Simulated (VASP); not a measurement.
# AlN (P6_3/mmc) in VASP: further runs

AlN is run at these levels: LDA, r2SCAN, PBE; tasks: single point.

All numbers are computed with VASP 6.6.1; they aren't measurements. Logs are shortened: lines on timing, memory, paths and dates and some standing lists are left out, and cuts for length are marked.

## 1. The cell of the first run

Symmetry: P6_3/mmc, No. 194, hexagonal system. The conventional cell has a = 3.292 Å, b = 3.292 Å, c = 4.137 Å, α = 90.00°, β = 90.00°, γ = 120.00°. Within 2.5 Å of Al (site symmetry -6m2) lie 5 N at 1.90 to 2.07 Å. N (site symmetry -6m2) has 5 Al at 1.90 to 2.07 Å within 2.5 Å.

## 2. Single point, LDA

Input file INCAR:

```
PREC = Accurate ; ENCUT = 600
EDIFF = 1E-6 ; ISMEAR = 0
SIGMA = 0.01 ; LREAL = False
LASPH = True ; NELM = 120
ALGO = Normal ; ISIF = 2
LWAVE = False ; LCHARG = False
NBANDS = 16 ; GGA_COMPAT = False
```

Input file KPOINTS:

```
regular mesh
0
Gamma
  6 6 4
```

Input file POSCAR:

```
AlN
1.0
    3.2923467877      0.0000000000      0.0000000000
   -1.6461733939      2.8512559562      0.0000000000
    0.0000000000      0.0000000000      4.1369586102
Al N
2 2
Direct
    0.3333333333      0.6666666667      0.2500000000
    0.6666666667      0.3333333333      0.7500000000
    0.6666666667      0.3333333333      0.2500000000
    0.3333333333      0.6666666667      0.7500000000
```

Potentials or basis: VASP PAW LDA potentials, release 64 (Al, N).

Run with:

```bash
cat potpaw_LDA.64/Al/POTCAR potpaw_LDA.64/N/POTCAR > POTCAR
mpirun -np 1 vasp_std > vasp.out
```

OUTCAR:

```text
PREC = Accurate
   ENCUT = 600
   EDIFF = 1E-6
   ISMEAR = 0
   LREAL = False
   LASPH = True
   NELM = 120
   ISIF = 2

 ion  position               nearest neighbor table
   1  0.333  0.667  0.250-   3 1.90   3 1.90   3 1.90   4 2.07   4 2.07   2 2.81   2 2.81   2 2.81
                             2 2.81   2 2.81   2 2.81
   2  0.667  0.333  0.750-   4 1.90   4 1.90   4 1.90   3 2.07   3 2.07   1 2.81   1 2.81   1 2.81
                             1 2.81   1 2.81   1 2.81
   3  0.667  0.333  0.250-   1 1.90   1 1.90   1 1.90   2 2.07   2 2.07
   4  0.333  0.667  0.750-   2 1.90   2 1.90   2 1.90   1 2.07   1 2.07

  LATTYP: Found a hexagonal cell.
 ALAT       =     3.2923467877
 C/A-ratio  =     1.2565379278

  Lattice vectors:

 A1 = (   3.2923467877,   0.0000000000,   0.0000000000)
 A2 = (  -1.6461733939,   2.8512559562,   0.0000000000)
 A3 = (   0.0000000000,   0.0000000000,   4.1369586102)

Analysis of symmetry for initial positions (statically):
=====================================================================
 Subroutine PRICEL returns:
 Original cell was already a primitive cell.

 Routine SETGRP: Setting up the symmetry group for a
 hexagonal supercell.

 Subroutine GETGRP returns: Found 24 space group operations
 (whereof 12 operations were pure point group operations)
 out of a pool of 24 trial point group operations.

The static configuration has the point symmetry D_3d.
 The point group associated with its full space group is D_6h.

Analysis of symmetry for dynamics (positions and initial velocities):
=====================================================================
 Subroutine PRICEL returns:
 Original cell was already a primitive cell.

 Routine SETGRP: Setting up the symmetry group for a
 hexagonal supercell.

 Subroutine GETGRP returns: Found 24 space group operations
 (whereof 12 operations were pure point group operations)
 out of a pool of 24 trial point group operations.

The dynamic configuration has the point symmetry D_3d.
 The point group associated with its full space group is D_6h.

 Subroutine INISYM returns: Found 24 space group operations
 (whereof 12 operations are pure point group operations),
 and found     1 'primitive' translations

----------------------------------------------------------------------------------------

                                     Primitive cell

  volume of cell :      38.8350

  direct lattice vectors                    reciprocal lattice vectors
     3.292346788  0.000000000  0.000000000     0.303734711  0.175361317  0.000000000
    -1.646173394  2.851255956  0.000000000     0.000000000  0.350722634  0.000000000
     0.000000000  0.000000000  4.136958610     0.000000000  0.000000000  0.241723472

  length of vectors
     3.292346788  3.292346788  4.136958610     0.350722634  0.350722634  0.241723472

  position of ions in fractional coordinates (direct lattice)
     0.333333333  0.666666667  0.250000000
     0.666666667  0.333333333  0.750000000
     0.666666667  0.333333333  0.250000000
     0.333333333  0.666666667  0.750000000

  ion indices of the primitive-cell ions
   primitive index   ion index
                 1           1
                 2           2
                 3           3
                 4           4

----------------------------------------------------------------------------------------

 KPOINTS: regular mesh

Automatic generation of k-mesh.
 Grid dimensions read from file:
 generate k-points for:    6    6    4

 Generating k-lattice:

  Cartesian coordinates                     Fractional coordinates (reciprocal lattice)
     0.050622452  0.029226886  0.000000000     0.166666667  0.000000000  0.000000000
     0.000000000  0.058453772  0.000000000     0.000000000  0.166666667  0.000000000
     0.000000000  0.000000000  0.060430868     0.000000000  0.000000000  0.250000000

  Length of vectors
     0.058453772  0.058453772  0.060430868

  Shift w.r.t. Gamma in fractional coordinates (k-lattice)
     0.000000000  0.000000000  0.000000000

 Subroutine IBZKPT returns following result:
 ===========================================

 Found     21 irreducible k-points:

 Following reciprocal coordinates:
            Coordinates               Weight
  0.000000  0.000000  0.000000      1.000000
  0.166667  0.000000  0.000000      6.000000
  0.333333  0.000000  0.000000      6.000000
  0.500000  0.000000  0.000000      3.000000
  0.166667  0.166667  0.000000      6.000000
  0.333333  0.166667  0.000000     12.000000
[... 13 lines left out ...]
  0.333333  0.166667  0.500000     12.000000
  0.333333  0.333333  0.500000      2.000000
   k-points           NKPTS =     21   k-points in BZ     NKDIM =     21   number of bands    NBANDS=     16
   number of dos      NEDOS =    301   number of ions     NIONS =      4
   total plane-waves  NPLWV =  28224
   dimension x,y,z NGX =    28 NGY =   28 NGZ =   36
   dimension x,y,z NGXF=    56 NGYF=   56 NGZF=   72
   ions per type =               2   2
   NGX,Y,Z   is equivalent  to a cutoff of  14.14, 14.14, 14.47 a.u.
   NGXF,Y,Z  is equivalent  to a cutoff of  28.28, 28.28, 28.93 a.u.
 SYSTEM =  unknown system
   PREC   = accura    normal or accurate (medium, high low for compatibility)
   ISTART =      0    job   : 0-new  1-cont  2-samecut
   ICHARG =      2    charge: 1-file 2-atom 10-const
   ISPIN  =      1    spin polarized calculation?
   LNONCOLLINEAR =      F non collinear calculations
   LSORBIT =      F    spin-orbit coupling
   LASPH  =      T    aspherical Exc in radial PAW
   ENCUT  =  600.0 eV  44.10 Ry    6.64 a.u.   6.58  6.58  8.26*2*pi/ulx,y,z
   NELM   =    120;   NELMIN=  2; NELMDL= -5     # of ELM steps
   EDIFF  = 0.1E-05   stopping-criterion for ELM
   LREAL  =      F    real-space projection
   EDIFFG = 0.1E-04   stopping-criterion for IOM
   NSW    =      0    number of steps for IOM
   IBRION =     -1    ionic relax: 0-MD 1-quasi-New 2-CG
   NFREE  =      0    steps in history (QN), initial steepest desc. (CG)
   ISIF   =      2    stress and relaxation
   ISYM   =      2    0-nonsym 1-usesym 2-fastsym
   POTIM  = 0.5000    time-step for ionic-motion
   TEBEG  =    0.0;   TEEND  =   0.0 temperature during run
   PSTRESS=    0.0 pullay stress
   NELECT =      16.0000    total number of electrons
   NUPDOWN=      -1.0000    fix difference up-down
   EMIN   =  10.00;   EMAX   =-10.00  energy-range for DOS
   EFERMI =   0.00;   METHOD = LEGACY
   ISMEAR =     0;   SIGMA  =   0.01  broadening in eV -4-tet -1-fermi 0-gaus
   EFERMI_NEDOS =   21; number of points for ismear=-14 and -15
   IALGO  =     38    algorithm
   IMIX   =      4    mixing-type and parameters
     AMIX     =   0.40;   BMIX     =  1.00
     AMIX_MAG =   1.60;   BMIX_MAG =  1.00
  volume/ion in A,a.u.               =       9.71        65.52
  Fermi-wavevector in a.u.,A,eV,Ry     =   1.218168  2.302004 20.190137  1.483933
  Thomas-Fermi vector in A             =   2.353464
   LORBIT       =      0    0 simple, 1 ext, 2 COOP (PROOUT), +10 PAW based schemes
   GGA     = CA    functional components
   LHFCALC =     F    Hartree Fock is set to
   AEXX    =    0.0000 exact exchange contribution
   IVDW    =     0    specifies the selected vdW correction
   LEPSILON=     F    determine dielectric tensor
   LRPA    =     F    only Hartree local field effects (RPA)
 non-spin polarized calculation
 Gauss-broadening in eV      SIGMA  =   0.01
  energy-cutoff  :      600.00
  volume of cell :       38.83
 maximum number of plane-waves:      1319
 NGX is ok and might be reduce to    28
   NGX = 13   NGY = 13   NGZ = 17

 number of electron      16.0000002 magnetization

 Free energy of the ion-electron system (eV)
  ---------------------------------------------------
  ext. energy  EPLUGINS =         0.00000000
  ---------------------------------------------------
  free energy    TOTEN  =       -32.47760282 eV

  energy without entropy =      -32.47760282  energy(sigma->0) =      -32.47760282

 E-fermi :   8.0317     XC(G=0): -11.5937

 val. band max:        7.9332027895   @ k =   0.0000   0.0000   0.0000
 cond. band min:      11.4138139741   @ k =   0.0000   0.0000   0.0000
 fundamental gap:      3.4806111847
 Fermi energy:         8.0316587840

 k-point     1 :       0.0000    0.0000    0.0000
  band No.  band energies     occupation
      1      -8.8621      2.00000
      2      -4.9784      2.00000
      3       0.9191      2.00000
      4       4.5954      2.00000
      5       4.5954      2.00000
      6       6.3169      2.00000
[... 8 lines left out ...]
     15      19.8202      0.00000
     16      19.8489      0.00000

 k-point     2 :       0.1667    0.0000    0.0000
  band No.  band energies     occupation
      1      -8.5380      2.00000
      2      -4.9846      2.00000
      3       1.2614      2.00000
      4       3.5637      2.00000
      5       4.1872      2.00000
      6       5.3959      2.00000
[... 8 lines left out ...]
     15      18.7417      0.00000
     16      19.9528      0.00000

 k-point     3 :       0.3333    0.0000    0.0000
  band No.  band energies     occupation
      1      -7.6718      2.00000
      2      -5.2208      2.00000
      3       1.9938      2.00000
      4       2.2086      2.00000
      5       3.5924      2.00000
      6       4.1553      2.00000
[... 8 lines left out ...]
     15      19.2373      0.00000
     16      20.9249      0.00000

 k-point     4 :       0.5000    0.0000    0.0000
  band No.  band energies     occupation
      1      -6.9101      2.00000
      2      -5.6898      2.00000
      3       1.3950      2.00000
      4       3.0948      2.00000
      5       3.3519      2.00000
      6       3.6347      2.00000
[... 8 lines left out ...]
     15      21.1374      0.00000
     16      21.3278      0.00000

 k-point     5 :       0.1667    0.1667    0.0000
  band No.  band energies     occupation
      1      -7.9368      2.00000
      2      -5.1038      2.00000
      3       1.9133      2.00000
      4       2.7544      2.00000
      5       2.9483      2.00000
      6       4.9477      2.00000
[... 8 lines left out ...]
     15      18.8202      0.00000
     16      20.4477      0.00000

 k-point     6 :       0.3333    0.1667    0.0000
  band No.  band energies     occupation
      1      -6.9842      2.00000
      2      -5.5785      2.00000
      3       1.4700      2.00000
      4       2.9795      2.00000
      5       3.0135      2.00000
      6       3.9903      2.00000
[... 8 lines left out ...]
     15      20.5388      0.00000
     16      20.9101      0.00000
[... 210 lines left out ...]
 k-point    18 :       0.5000    0.0000    0.5000
  band No.  band energies     occupation
      1      -6.1214      2.00000
      2      -6.1214      2.00000
      3       0.5355      2.00000
      4       0.5355      2.00000
      5       4.6311      2.00000
      6       4.6311      2.00000
[... 8 lines left out ...]
     15      19.8290      0.00000
     16      19.8290      0.00000

 k-point    19 :       0.1667    0.1667    0.5000
  band No.  band energies     occupation
      1      -6.6666      2.00000
      2      -6.6666      2.00000
      3       1.8852      2.00000
      4       1.8852      2.00000
      5       4.4331      2.00000
      6       4.4331      2.00000
[... 8 lines left out ...]
     15      19.2293      0.00000
     16      19.2293      0.00000

 k-point    20 :       0.3333    0.1667    0.5000
  band No.  band energies     occupation
      1      -6.1370      2.00000
      2      -6.1370      2.00000
      3       0.8796      2.00000
      4       0.8796      2.00000
      5       3.6353      2.00000
      6       3.6353      2.00000
[... 8 lines left out ...]
     15      20.2527      0.00000
     16      20.2527      0.00000

 k-point    21 :       0.3333    0.3333    0.5000
  band No.  band energies     occupation
      1      -5.9459      2.00000
      2      -5.9459      2.00000
      3       0.9476      2.00000
      4       0.9476      2.00000
      5       2.6757      2.00000
      6       2.6757      2.00000
[... 8 lines left out ...]
     15      20.5650      0.00000
     16      20.5650      0.00000

------------------------ aborting loop because EDIFF is reached ----------------------------------------

  FORCE on cell =-STRESS in cart. coord.  units (eV):
  Direction    XX          YY          ZZ          XY          YZ          ZX
  --------------------------------------------------------------------------------------
  -------------------------------------------------------------------------------------
  Total       -0.8311831     -0.8311831     -0.9089528      0.0000000      0.0000000     -0.0000000
  in kB      -34.2913295    -34.2913295    -37.4998002      0.0000000      0.0000000     -0.0000000
  external PRESSURE =     -35.3608198 kB  Pullay stress =       0.0000000 kB

 VOLUME and BASIS-vectors are now :
 -----------------------------------------------------------------------------
  energy-cutoff  :      600.00
  volume of cell :       38.83
      direct lattice vectors                 reciprocal lattice vectors
     3.292346788  0.000000000  0.000000000     0.303734711  0.175361317  0.000000000
    -1.646173394  2.851255956  0.000000000     0.000000000  0.350722634  0.000000000
     0.000000000  0.000000000  4.136958610     0.000000000  0.000000000  0.241723472

 POSITION                                       TOTAL-FORCE (eV/Angst)
 -----------------------------------------------------------------------------------
     -0.00000      1.90084      1.03424         0.000000     -0.000000      0.000000
      1.64617      0.95042      3.10272         0.000000      0.000000      0.000000
      1.64617      0.95042      1.03424         0.000000     -0.000000      0.000000
     -0.00000      1.90084      3.10272        -0.000000      0.000000      0.000000
 -----------------------------------------------------------------------------------
    total drift:                                0.000000     -0.000000      0.000000

  FREE ENERGIE OF THE ION-ELECTRON SYSTEM (eV)
  ---------------------------------------------------
  free  energy   TOTEN  =       -32.4776028162 eV

  energy  without entropy=      -32.4776028162  energy(sigma->0) =      -32.47760282
```

Run time: 9.8 s. Hardware: 1 thread of AMD EPYC 9R14 (Zen 4), shared host; peak memory 0.11 GiB.

What came out:

```yaml
Free_energy: -32.4776 eV
Pressure: -3.5 GPa
Band_gap_on_the_k_mesh: 3.48 eV, direct
```

Stress tensor (GPa, compression positive):
```
-3.43  0.00  0.00
 0.00 -3.43  0.00
 0.00  0.00 -3.75
```

Levels at points of the mesh, in eV from the valence-band top:
```
           k point  band 5  band 6  band 7  band 8  band 9  band 10  band 11  band 12
(0.00, 0.00, 0.00)   -3.34   -1.62   -1.62    0.00    3.48     4.44     8.16     8.16
(0.50, 0.00, 0.00)   -4.58   -4.30   -2.97   -1.43    3.78     7.17     7.28     9.12
(0.00, 0.00, 0.50)   -2.52   -2.52   -2.52   -2.52    5.74     5.74     8.34     8.34
(0.50, 0.00, 0.50)   -3.30   -3.30   -1.77   -1.77    5.07     5.07     9.40     9.40
```

## 3. Single point, r2SCAN

POSCAR is that of step 2.

Input file INCAR.step1:

```
SYSTEM = AlN
PREC = Accurate
ENCUT = 660
ISMEAR = 0
SIGMA = 0.01
LREAL = .FALSE.
LASPH = .TRUE.
NELM = 120
NBANDS = 16
GGA = PE
ALGO = Normal
EDIFF = 1E-5
LWAVE = .TRUE.
LCHARG = .FALSE.
GGA_COMPAT = .FALSE.
```

Input file INCAR.step2:

```
SYSTEM = AlN
PREC = Accurate
ENCUT = 660
EDIFF = 1E-6
ISMEAR = 0
SIGMA = 0.01
LREAL = .FALSE.
LASPH = .TRUE.
NELM = 120
ALGO = Normal
ISIF = 2
LWAVE = .FALSE.
LCHARG = .TRUE.
METAGGA = R2SCAN
LMIXTAU = .TRUE.
LELF = .TRUE.
LVHAR = .TRUE.
NBANDS = 16
ISTART = 1
GGA_COMPAT = .FALSE.
```

Input file KPOINTS:

```
regular mesh
0
G
  6 6 4
  0 0 0
```

Potentials or basis: VASP PAW PBE potentials, release 64 (Al, N).

Run with:

```bash
cat potpaw_PBE.64/Al/POTCAR potpaw_PBE.64/N/POTCAR > POTCAR
cp INCAR.step1 INCAR
mpirun -np 1 vasp_std > vasp.out
cp INCAR.step2 INCAR
mpirun -np 1 vasp_std > vasp.out
```

Run time: 53 s. Hardware: 1 thread of AMD EPYC 9R14 (Zen 4), shared host; peak memory 0.14 GiB.

The run converged. Its results:

| Property | Result |
| --- | --- |
| Free energy | -38.0098 eV |
| Pressure | -0.4 GPa |
| Band gap on the k mesh | 4.06 eV, direct |

Stress tensor (GPa, compression positive):
```
-0.35  0.00  0.00
 0.00 -0.35  0.00
 0.00  0.00 -0.64
```

Levels at points of the mesh, in eV from the valence-band top:
| k point | band 4 | band 5 | band 6 | band 7 | band 8 | band 9 | band 10 | band 11 | band 12 | band 13 |
| --- | --- | --- | --- | --- | --- | --- | --- | --- | --- | --- |
| (0.00, 0.00, 0.00) | -3.48 | -3.48 | -1.71 | -1.71 | 0.00 | 4.06 | 5.40 | 9.16 | 9.16 | 12.37 |
| (0.50, 0.00, 0.00) | -4.97 | -4.72 | -4.37 | -3.02 | -1.49 | 4.62 | 7.96 | 8.15 | 9.92 | 10.56 |
| (0.00, 0.00, 0.50) | -3.87 | -2.64 | -2.64 | -2.64 | -2.64 | 6.49 | 6.49 | 9.28 | 9.28 | 9.28 |
| (0.50, 0.00, 0.50) | -7.50 | -3.41 | -3.41 | -1.82 | -1.82 | 5.82 | 5.82 | 10.42 | 10.42 | 12.85 |

Caveat: the PAW data sets were made with another functional, which shifts forces and pressure a little. r2SCAN opens gaps a little over a GGA but as a rule still falls short of measured ones.

## 4. Single point, PBE

Input file INCAR:

```
SYSTEM = AlN
PREC = Accurate
ENCUT = 600
EDIFF = 1E-6
ISMEAR = 0
SIGMA = 0.01
LREAL = .FALSE.
LASPH = .TRUE.
NELM = 120
ALGO = Normal
ISIF = 2
LWAVE = .FALSE.
LCHARG = .TRUE.
GGA = PE
LELF = .TRUE.
LVHAR = .TRUE.
NBANDS = 16
GGA_COMPAT = .FALSE.
```

Input file KPOINTS:

```
regular mesh
0
G
  9 9 6
  0 0 0
```

POSCAR is that of step 3.

Run with:

```bash
cat potpaw_PBE.64/Al/POTCAR potpaw_PBE.64/N/POTCAR > POTCAR
mpirun -np 1 vasp_std > vasp.out
```

Wall time 22 s (1 thread of AMD EPYC 9R14 (Zen 4), shared host); peak memory 0.14 GiB.

The run converged. Its results:

* Free energy: -29.3065 eV
* Pressure: 5.0 GPa
* Band gap on the k mesh: 3.47 eV, direct

Stress tensor (GPa, compression positive):
```
4.89 0.00 0.00
0.00 4.89 0.00
0.00 0.00 5.17
```

Levels at points of the mesh, in eV from the valence-band top:
| k point | band 4 | band 5 | band 6 | band 7 | band 8 | band 9 | band 10 | band 11 | band 12 | band 13 |
| --- | --- | --- | --- | --- | --- | --- | --- | --- | --- | --- |
| (0.00, 0.00, 0.00) | -3.33 | -3.33 | -1.62 | -1.62 | 0.00 | 3.47 | 4.60 | 8.36 | 8.36 | 11.46 |
| (0.00, 0.00, 0.50) | -3.74 | -2.52 | -2.52 | -2.52 | -2.52 | 5.83 | 5.83 | 8.52 | 8.52 | 8.52 |

## 5. Overview

| level | potentials or basis | k mesh | cutoff (eV) | gap on the mesh (eV) | pressure (GPa) |
| --- | --- | --- | --- | --- | --- |
| LDA | VASP PAW LDA potentials, release 64 (Al, N) | 6 × 6 × 4 | 600 | 3.48 | -3.5 |
| r2SCAN | VASP PAW PBE potentials, release 64 (Al, N) | 6 × 6 × 4 | 660 | 4.06 | -0.4 |
| PBE | VASP PAW PBE potentials, release 64 (Al, N) | 9 × 9 × 6 | 600 | 3.47 | 5.0 |

Alike in all rows: task single point; no spin polarisation; cell as given; smearing gaussian 0.01 eV.

Caveats: the PAW data sets were made with another functional, which shifts forces and pressure a little (some runs).

Total energies depend on the potentials used, so only differences within one code and one set of settings carry meaning.
